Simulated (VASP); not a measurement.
KBr:

```
K Br
1.0
     3.97626    0.00000    0.00000
     0.00000    3.97626    0.00000
     0.00000    0.00000    3.97626
K Br
1 1
Cartesian
  0.0000 0.0000 0.0000
  1.9881 1.9881 1.9881
```

Program: VASP 6.6.1. Alike in all runs: task single point; potentials or basis VASP PAW PBE potentials, release 64 (K_sv, Br); no spin polarisation; cell as given; smearing gaussian 0.01 eV.

**Question.** Order these runs on this cell by their band gap on the k mesh, lowest first.
A. level PBE-based screened hybrid with 40 % exact exchange; k mesh 4 × 4 × 4; cutoff (eV) 400; grid for exact exchange (PRECFOCK) Normal; share of exact exchange 0.4; screening parameter 0.3 1/Å
B. level PBE-based global hybrid with 40 % exact exchange; k mesh 4 × 4 × 4; cutoff (eV) 400; grid for exact exchange (PRECFOCK) Normal; share of exact exchange 0.4
C. level r2SCAN+rVV10; k mesh 4 × 4 × 4; cutoff (eV) 550
D. level HSE06; k mesh 2 × 2 × 2; cutoff (eV) 400; grid for exact exchange (PRECFOCK) Normal; share of exact exchange 0.25; screening parameter 0.2079 1/Å
E. level PBE-based screened hybrid with 75 % exact exchange; k mesh 4 × 4 × 4; cutoff (eV) 400; grid for exact exchange (PRECFOCK) Normal; share of exact exchange 0.75; screening parameter 0.2078 1/Å

**Answer.** C (4.68 eV), D (5.20 eV), A (5.55 eV), B (7.08 eV), E (7.67 eV).

Caveats: some runs use coarse meshes; the structure was generated, so it needn't be the stable form of KBr.

A k mesh can miss the band edges.

Run times: 5 timed runs behind this (inputs of 2 atoms) took 25 s to 3.9 min of wall time each (median 3.6 min), on one MPI rank of Intel Xeon Platinum 8375C (Ice Lake). Of these: HSE06 single point, 25 s. Launch command: `mpirun -np 1 vasp_std > vasp.out`. The hosts were shared with other jobs, which can slow a run.
